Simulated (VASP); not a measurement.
Input of a VASP 6.6.1 run:

File INCAR:

```
PREC     = Accurate       # precision mode
ENCUT    = 500            # plane-wave cutoff, eV
EDIFF    = 1E-6           # SCF threshold, eV
ISMEAR   = -1             # smearing method
SIGMA    = 0.05           # smearing width, eV
LREAL    = False          # projectors in reciprocal space
LASPH    = True           # aspherical terms in the spheres
NELM     = 120            # most SCF steps
ALGO     = Normal         # electronic algorithm
ISIF     = 2              # what is computed and relaxed
LWAVE    = False          # write WAVECAR
LCHARG   = False          # write CHGCAR
GGA      = RE             # functional
NBANDS   = 11             # bands
GGA_COMPAT= False
```

The input KPOINTS:

```
regular mesh
0
Gamma
  8 8 8
```

POSCAR

```
AlAs
1.0
    0.0000000000      2.8794672118      2.8794672118
    2.8794672118      0.0000000000      2.8794672118
    2.8794672118      2.8794672118      0.0000000000
As Al
1 1
Direct
    0.7500000000      0.7500000000      0.7500000000
    0.0000000000      0.0000000000      0.0000000000
```

Potentials or basis: VASP PAW PBE potentials, release 64 (As, Al).

Run with:

```console
$ cat potpaw_PBE.64/As/POTCAR potpaw_PBE.64/Al/POTCAR > POTCAR
$ mpirun -np 1 vasp_std > vasp.out
```

Task: Estimate the band gap on the k mesh.

Result: 1.58 eV (least direct gap 1.76 eV).

Task: Predict the pressure.

Result: 0.1 GPa.

Caveat: the PAW data sets were made with another functional, which shifts forces and pressure a little. A k mesh can miss the band edges.

Time and hardware: the revPBE single point behind this (2 atoms in its input) took 6.9 s (wall time) on one MPI rank of AMD EPYC 9R45 (Zen 5). The host was shared with other jobs, which can slow a run.
